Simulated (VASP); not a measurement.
Al, 1 atom in the cell. Symmetry: Fm-3m, No. 225, cubic system. Conventional cell: a = 4.040 Å, b = 4.040 Å, c = 4.040 Å, α = 90.00°, β = 90.00°, γ = 90.00°. Al (site symmetry m-3m) has 12 Al at 2.86 Å within 3.8 Å. 

| Property | Result |
| --- | --- |
| Program | VASP 6.6.1 |
| Task | electric field gradients |
| Functional | r2SCAN |
| Potentials or basis | VASP PAW PBE potentials, release 64 (Al) |
| Cutoff | 520 eV |
| k mesh | 17 × 17 × 17 |
| Occupations | fermi-dirac, width 0.05 eV |
| Spin | no spin polarisation |
| Dipole correction | no |
| Further INCAR settings | ALGO = Normal; EDIFF = 1e-08; NBANDS = 8 |

Potentials or basis: VASP PAW PBE potentials, release 64 (Al).

Launch:

```sh
$ cat potpaw_PBE.64/Al/POTCAR > POTCAR
$ cp INCAR.step1 INCAR
$ mpirun -np 1 vasp_std > vasp.out
$ cp INCAR.step2 INCAR
$ mpirun -np 1 vasp_std > vasp.out
```

Hardware: 1 thread of Intel(R) Xeon(R) 6975P-C (Granite Rapids) (shared host).

Q: Estimate the wall time of this run.

A: It took 32 s on 1 thread of Intel(R) Xeon(R) 6975P-C (Granite Rapids), on a shared host, peak memory 0.15 GiB. Counts: k points 165.
